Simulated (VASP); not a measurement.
Input of a VASP 6.6.1 run:

INCAR

```
  PREC = Accurate
  ENCUT = 520
  EDIFF = 1E-8
  ISMEAR = -1
  SIGMA = 0.05
  LREAL = False
  LASPH = True
  NELM = 120
  ALGO = Normal
  ISIF = 2
  LWAVE = False
  LCHARG = False
  GGA = PE
  LEFG = True
  ISYM = 0
  NBANDS = 15
  GGA_COMPAT = False
```

File KPOINTS:

```
Automatic mesh
0
Gamma
  15 15 15
  0.5 0.5 0.5
```

Contents of POSCAR:

```
ZrC
1.0
    0.0000000000      2.3502100000      2.3502100000
    2.3502100000      0.0000000000      2.3502100000
    2.3502100000      2.3502100000      0.0000000000
Zr C
1 1
Direct
    0.5000000000      0.5000000000      0.5000000000
    0.0000000000      0.0000000000      0.0000000000
```

Potentials or basis: VASP PAW PBE potentials, release 64 (Zr_sv, C).

Launch:

```console
$ cat potpaw_PBE.64/Zr_sv/POTCAR potpaw_PBE.64/C/POTCAR > POTCAR
$ mpirun -np 1 vasp_std > vasp.out
```

Question: Estimate the band gap on the k mesh.

Answer: Zero (bands 8 and 9 overlap by 0.95 eV).

Question: Predict the pressure.

Answer: 1.4 GPa.

Time and hardware: the VASP run behind this (2 atoms in its input) took 85 min of wall time on one MPI rank of virtual AMD Turin. The host was shared, so the time is rough.
